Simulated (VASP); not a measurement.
# InGa3As4 (P-43m) in VASP: further runs

Aim: see how the results for InGa3As4 move with the level of theory and the settings. Levels: r2SCAN, PBE. Tasks: single point.

Everything below comes from runs of VASP 6.6.1. Logs are shortened: lines on timing, memory, paths and dates and some standing lists are left out, and cuts for length are marked.

## (1) The cell of the first run

Symmetry: P-43m, No. 215, cubic system. The conventional cell has a = 5.779 Å, b = 5.779 Å, c = 5.779 Å, α = 90.00°, β = 90.00°, γ = 90.00°. Ga (site symmetry -42m) has 4 As at 2.47 Å within 3.3 Å. As (site symmetry 3m) has 3 Ga at 2.47 Å and 1 In at 2.60 Å within 3.3 Å. Within 3.4 Å of In (site symmetry -43m) lie 4 As at 2.60 Å.

## (2) Single point, r2SCAN

File POSCAR:

```
InGa3As4
1.0
    5.7792007558      0.0000000000      0.0000000000
    0.0000000000      5.7792007558      0.0000000000
    0.0000000000      0.0000000000      5.7792007558
Ga As In
3 4 1
Direct
    0.5000000000      0.0000000000      0.0000000000
    0.0000000000      0.5000000000      0.0000000000
    0.0000000000      0.0000000000      0.5000000000
    0.7595397503      0.2404602497      0.2404602497
    0.2404602497      0.7595397503      0.2404602497
    0.2404602497      0.2404602497      0.7595397503
    0.7595397503      0.7595397503      0.7595397503
    0.5000000000      0.5000000000      0.5000000000
```

File INCAR.step1:

```
SYSTEM = InGa3As4
ALGO = Normal ; EDIFF = 1E-5
ENCUT = 560 ; GGA = PE
GGA_COMPAT = .FALSE. ; ISMEAR = -1
LASPH = .TRUE. ; LCHARG = .FALSE.
LREAL = .FALSE. ; LWAVE = .TRUE.
NBANDS = 66 ; NELM = 120
PREC = Accurate ; SIGMA = 0.02
```

File INCAR.step2:

```
SYSTEM = InGa3As4
ALGO = Normal ; EDIFF = 1E-6
ENCUT = 560 ; GGA_COMPAT = .FALSE.
ISIF = 2 ; ISMEAR = -1
ISTART = 1 ; LASPH = .TRUE.
LCHARG = .FALSE. ; LMIXTAU = .TRUE.
LREAL = .FALSE. ; LWAVE = .FALSE.
METAGGA = R2SCAN ; NBANDS = 66
NELM = 120 ; PREC = Accurate
SIGMA = 0.02
```

File KPOINTS:

```
k-points
0
G
  4 4 4
  0 0 0
```

Potentials or basis: VASP PAW PBE potentials, release 64 (Ga_d, As_d, In_d).

On the command line:

```console
> cat potpaw_PBE.64/Ga_d/POTCAR potpaw_PBE.64/As_d/POTCAR potpaw_PBE.64/In_d/POTCAR > POTCAR
> cp INCAR.step1 INCAR
> mpirun -np 1 vasp_std > vasp.out
> cp INCAR.step2 INCAR
> mpirun -np 1 vasp_std > vasp.out
```

OUTCAR:

```text
SYSTEM = InGa3As4
   EDIFF = 1E-6
   ENCUT = 560
   ISIF = 2
   ISMEAR = -1
   ISTART = 1
   LASPH = .TRUE.
   LREAL = .FALSE.
   METAGGA = R2SCAN
   NELM = 120
   PREC = Accurate

 ion  position               nearest neighbor table
   1  0.500  0.000  0.000-   4 2.47   5 2.47   6 2.47   7 2.47
   2  0.000  0.500  0.000-   4 2.47   5 2.47   6 2.47   7 2.47
   3  0.000  0.000  0.500-   4 2.47   5 2.47   6 2.47   7 2.47
   4  0.760  0.240  0.240-   1 2.47   2 2.47   3 2.47   8 2.60
   5  0.240  0.760  0.240-   1 2.47   2 2.47   3 2.47   8 2.60
   6  0.240  0.240  0.760-   1 2.47   2 2.47   3 2.47   8 2.60
   7  0.760  0.760  0.760-   1 2.47   2 2.47   3 2.47   8 2.60
   8  0.500  0.500  0.500-   4 2.60   5 2.60   6 2.60   7 2.60

  LATTYP: Found a simple cubic cell.
 ALAT       =     5.7792007558

  Lattice vectors:

 A1 = (   5.7792007558,   0.0000000000,   0.0000000000)
 A2 = (   0.0000000000,   5.7792007558,   0.0000000000)
 A3 = (   0.0000000000,   0.0000000000,   5.7792007558)

Analysis of symmetry for initial positions (statically):
=====================================================================
 Subroutine PRICEL returns:
 Original cell was already a primitive cell.

 Routine SETGRP: Setting up the symmetry group for a
 simple cubic supercell.

 Subroutine GETGRP returns: Found 24 space group operations
 (whereof 24 operations were pure point group operations)
 out of a pool of 48 trial point group operations.

The static configuration has the point symmetry T_d .

Analysis of symmetry for dynamics (positions and initial velocities):
=====================================================================
 Subroutine PRICEL returns:
 Original cell was already a primitive cell.

 Routine SETGRP: Setting up the symmetry group for a
 simple cubic supercell.

 Subroutine GETGRP returns: Found 24 space group operations
 (whereof 24 operations were pure point group operations)
 out of a pool of 48 trial point group operations.

The dynamic configuration has the point symmetry T_d .

 Subroutine INISYM returns: Found 24 space group operations
 (whereof 24 operations are pure point group operations),
 and found     1 'primitive' translations

----------------------------------------------------------------------------------------

                                     Primitive cell

  volume of cell :     193.0205

  direct lattice vectors                    reciprocal lattice vectors
     5.779200756  0.000000000  0.000000000     0.173034307  0.000000000  0.000000000
     0.000000000  5.779200756  0.000000000     0.000000000  0.173034307  0.000000000
     0.000000000  0.000000000  5.779200756     0.000000000  0.000000000  0.173034307

  length of vectors
     5.779200756  5.779200756  5.779200756     0.173034307  0.173034307  0.173034307

  position of ions in fractional coordinates (direct lattice)
     0.500000000  0.000000000  0.000000000
     0.000000000  0.500000000  0.000000000
     0.000000000  0.000000000  0.500000000
     0.759539750  0.240460250  0.240460250
     0.240460250  0.759539750  0.240460250
     0.240460250  0.240460250  0.759539750
     0.759539750  0.759539750  0.759539750
     0.500000000  0.500000000  0.500000000

  ion indices of the primitive-cell ions
   primitive index   ion index
                 1           1
                 2           2
                 3           3
                 4           4
                 5           5
                 6           6
                 7           7
                 8           8

----------------------------------------------------------------------------------------

 KPOINTS: k-points

Automatic generation of k-mesh.
 Grid dimensions read from file:
 generate k-points for:    4    4    4

 Generating k-lattice:

  Cartesian coordinates                     Fractional coordinates (reciprocal lattice)
     0.043258577  0.000000000  0.000000000     0.250000000  0.000000000  0.000000000
     0.000000000  0.043258577  0.000000000     0.000000000  0.250000000  0.000000000
     0.000000000  0.000000000  0.043258577     0.000000000  0.000000000  0.250000000

  Length of vectors
     0.043258577  0.043258577  0.043258577

  Shift w.r.t. Gamma in fractional coordinates (k-lattice)
     0.000000000  0.000000000  0.000000000

 Subroutine IBZKPT returns following result:
 ===========================================

 Found     10 irreducible k-points:

 Following reciprocal coordinates:
            Coordinates               Weight
  0.000000  0.000000  0.000000      1.000000
  0.250000  0.000000  0.000000      6.000000
  0.500000  0.000000  0.000000      3.000000
  0.250000  0.250000  0.000000     12.000000
  0.500000  0.250000  0.000000     12.000000
  0.500000  0.500000  0.000000      3.000000
  0.250000  0.250000  0.250000      8.000000
  0.500000  0.250000  0.250000     12.000000
  0.500000  0.500000  0.250000      6.000000
  0.500000  0.500000  0.500000      1.000000
   k-points           NKPTS =     10   k-points in BZ     NKDIM =     10   number of bands    NBANDS=     66
   number of dos      NEDOS =    301   number of ions     NIONS =      8
   total plane-waves  NPLWV = 110592
   dimension x,y,z NGX =    48 NGY =   48 NGZ =   48
   dimension x,y,z NGXF=    96 NGYF=   96 NGZF=   96
   ions per type =               3   4   1
   NGX,Y,Z   is equivalent  to a cutoff of  13.81, 13.81, 13.81 a.u.
   NGXF,Y,Z  is equivalent  to a cutoff of  27.62, 27.62, 27.62 a.u.
 SYSTEM =  InGa3As4
   PREC   = accura    normal or accurate (medium, high low for compatibility)
   ISTART =      1    job   : 0-new  1-cont  2-samecut
   ICHARG =      0    charge: 1-file 2-atom 10-const
   ISPIN  =      1    spin polarized calculation?
   LNONCOLLINEAR =      F non collinear calculations
   LSORBIT =      F    spin-orbit coupling
   LASPH  =      T    aspherical Exc in radial PAW
   ENCUT  =  560.0 eV  41.16 Ry    6.42 a.u.  11.15 11.15 11.15*2*pi/ulx,y,z
   NELM   =    120;   NELMIN=  2; NELMDL=  0     # of ELM steps
   EDIFF  = 0.1E-05   stopping-criterion for ELM
   LREAL  =      F    real-space projection
   EDIFFG = 0.1E-04   stopping-criterion for IOM
   NSW    =      0    number of steps for IOM
   IBRION =     -1    ionic relax: 0-MD 1-quasi-New 2-CG
   NFREE  =      0    steps in history (QN), initial steepest desc. (CG)
   ISIF   =      2    stress and relaxation
   ISYM   =      2    0-nonsym 1-usesym 2-fastsym
   POTIM  = 0.5000    time-step for ionic-motion
   TEBEG  =    0.0;   TEEND  =   0.0 temperature during run
   PSTRESS=    0.0 pullay stress
   NELECT =     112.0000    total number of electrons
   NUPDOWN=      -1.0000    fix difference up-down
   EMIN   =  10.00;   EMAX   =-10.00  energy-range for DOS
   EFERMI =   0.00;   METHOD = LEGACY
   ISMEAR =    -1;   SIGMA  =   0.02  broadening in eV -4-tet -1-fermi 0-gaus
   EFERMI_NEDOS =   21; number of points for ismear=-14 and -15
   IALGO  =     38    algorithm
   IMIX   =      4    mixing-type and parameters
     AMIX     =   0.40;   BMIX     =  1.00
     AMIX_MAG =   1.60;   BMIX_MAG =  1.00
  volume/ion in A,a.u.               =      24.13       162.82
  Fermi-wavevector in a.u.,A,eV,Ry     =   1.365462  2.580350 25.367891  1.864487
  Thomas-Fermi vector in A             =   2.491689
   LORBIT       =      0    0 simple, 1 ext, 2 COOP (PROOUT), +10 PAW based schemes
   METAGGA = R2SCAN    functional components
   LHFCALC =     F    Hartree Fock is set to
   AEXX    =    0.0000 exact exchange contribution
   IVDW    =     0    specifies the selected vdW correction
   LEPSILON=     F    determine dielectric tensor
   LRPA    =     F    only Hartree local field effects (RPA)
 non-spin polarized calculation
  energy-cutoff  :      560.00
  volume of cell :      193.02
 maximum number of plane-waves:      5846
 NGX is ok and might be reduce to    48
   NGX = 23   NGY = 23   NGZ = 23

 number of electron     112.0000036 magnetization

 Free energy of the ion-electron system (eV)
  ---------------------------------------------------
  ext. energy  EPLUGINS =         0.00000000
  ---------------------------------------------------
  free energy    TOTEN  =      -119.16646020 eV

  energy without entropy =     -119.16646015  energy(sigma->0) =     -119.16646017

 E-fermi :   3.2813     XC(G=0): -10.5412

 val. band max:        3.0035611571   @ k =   0.0000   0.0000   0.0000
 cond. band min:       3.5371794027   @ k =   0.0000   0.0000   0.0000
 fundamental gap:      0.5336182456
 Fermi energy:         3.2813450497

 k-point     1 :       0.0000    0.0000    0.0000
  band No.  band energies     occupation
      1     -32.8166      2.00000
      2     -32.8166      2.00000
      3     -32.8154      2.00000
      4     -32.8154      2.00000
      5     -32.8154      2.00000
      6     -32.8142      2.00000
[... 58 lines left out ...]
     65       7.1302      0.00000
     66       7.1302      0.00000

 k-point     2 :       0.2500    0.0000    0.0000
  band No.  band energies     occupation
      1     -32.8164      2.00000
      2     -32.8163      2.00000
      3     -32.8156      2.00000
      4     -32.8153      2.00000
      5     -32.8153      2.00000
      6     -32.8145      2.00000
[... 58 lines left out ...]
     65       8.0618      0.00000
     66       8.0618      0.00000

 k-point     3 :       0.5000    0.0000    0.0000
  band No.  band energies     occupation
      1     -32.8160      2.00000
      2     -32.8160      2.00000
      3     -32.8158      2.00000
      4     -32.8151      2.00000
      5     -32.8151      2.00000
      6     -32.8150      2.00000
[... 472 lines left out ...]
     65       8.1838      0.00000
     66       8.4916      0.00000

 k-point    10 :       0.5000    0.5000    0.5000
  band No.  band energies     occupation
      1     -32.8155      2.00000
      2     -32.8155      2.00000
      3     -32.8155      2.00000
      4     -32.8153      2.00000
      5     -32.8153      2.00000
      6     -32.8153      2.00000
[... 58 lines left out ...]
     65       8.1074      0.00000
     66       8.1079      0.00000

------------------------ aborting loop because EDIFF is reached ----------------------------------------

  FORCE on cell =-STRESS in cart. coord.  units (eV):
  Direction    XX          YY          ZZ          XY          YZ          ZX
  --------------------------------------------------------------------------------------
  -------------------------------------------------------------------------------------
  Total        0.0012899      0.0012899      0.0012899     -0.0000000     -0.0000000     -0.0000000
  in kB        0.0107066      0.0107066      0.0107066     -0.0000000     -0.0000000     -0.0000000
  external PRESSURE =       0.0107066 kB  Pullay stress =       0.0000000 kB

 VOLUME and BASIS-vectors are now :
 -----------------------------------------------------------------------------
  energy-cutoff  :      560.00
  volume of cell :      193.02
      direct lattice vectors                 reciprocal lattice vectors
     5.779200756  0.000000000  0.000000000     0.173034307  0.000000000  0.000000000
     0.000000000  5.779200756  0.000000000     0.000000000  0.173034307  0.000000000
     0.000000000  0.000000000  5.779200756     0.000000000  0.000000000  0.173034307

 POSITION                                       TOTAL-FORCE (eV/Angst)
 -----------------------------------------------------------------------------------
      2.88960      0.00000      0.00000         0.000000     -0.000000      0.000000
      0.00000      2.88960      0.00000         0.000000     -0.000000      0.000000
      0.00000      0.00000      2.88960         0.000000     -0.000000      0.000000
      4.38953      1.38967      1.38967        -0.000844      0.000844      0.000844
      1.38967      4.38953      1.38967         0.000844     -0.000844      0.000844
      1.38967      1.38967      4.38953         0.000844      0.000844     -0.000844
      4.38953      4.38953      4.38953        -0.000844     -0.000844     -0.000844
      2.88960      2.88960      2.88960         0.000000     -0.000000      0.000000
 -----------------------------------------------------------------------------------
    total drift:                               -0.000000     -0.000000      0.000000

  FREE ENERGIE OF THE ION-ELECTRON SYSTEM (eV)
  ---------------------------------------------------
  free  energy   TOTEN  =      -119.1664601961 eV

  energy  without entropy=     -119.1664601462  energy(sigma->0) =     -119.16646017
```

Wall time 7.5 min (1 thread of AMD EPYC 7R13 (Zen 3), shared host); peak memory 0.41 GiB.

What came out:

* Free energy: -119.1665 eV
* Pressure: 0.0 GPa
* Band gap on the k mesh: 0.53 eV

Caveat: semilocal functionals underestimate gaps, and a narrow one can read as zero; the PAW data sets were made with another functional, which shifts forces and pressure a little; spin-orbit coupling is left out, which moves the levels of the heavy elements.

## (3) Single point, PBE

File INCAR:

```
SYSTEM = InGa3As4
PREC = Accurate
ENCUT = 510
EDIFF = 1E-6
ISMEAR = -1
SIGMA = 0.02
LREAL = .False.
LASPH = .True.
NELM = 120
ALGO = Normal
ISIF = 2
LWAVE = .False.
LCHARG = .False.
GGA = PE
NBANDS = 66
GGA_COMPAT = .False.
```

File KPOINTS:

```
regular mesh
0
Gamma
  4 4 4
  0 0 0
```

POSCAR is that of step 2.

Potentials or basis: VASP PAW PBE potentials, release 64 (Ga_d, As_d, In_d).

On the command line:

```console
> cat potpaw_PBE.64/Ga_d/POTCAR potpaw_PBE.64/As_d/POTCAR potpaw_PBE.64/In_d/POTCAR > POTCAR
> mpirun -np 1 vasp_std > vasp.out
```

Wall time 91 s (1 thread of Intel Xeon Platinum 8559C (Emerald Rapids), shared host); peak memory 0.39 GiB.

It converged, with:

```yaml
Free_energy: -32.3665 eV
Pressure: 2.6 GPa
Band_gap_on_the_k_mesh: 0.11 eV
```

Levels at points of the mesh, in eV from the valence-band top:
```tsv
k point	band 52	band 53	band 54	band 55	band 56	band 57	band 58	band 59	band 60	band 61
(0.00, 0.00, 0.00)	-2.48	-2.48	0.00	0.00	0.00	0.11	1.53	1.53	1.53	1.65
(0.50, 0.00, 0.00)	-3.18	-1.74	-1.74	-1.38	-1.38	2.01	2.05	2.95	3.27	4.41
(0.50, 0.50, 0.00)	-3.09	-1.46	-1.15	-0.98	-0.98	2.38	2.38	2.92	2.93	4.98
(0.50, 0.50, 0.50)	-1.17	-1.17	-0.82	-0.82	-0.82	0.79	0.79	0.79	1.35	4.42
```

Caveat: semilocal functionals underestimate gaps, and a narrow one can read as zero; spin-orbit coupling is left out, which moves the levels of the heavy elements.

[end of part 1 of 2]
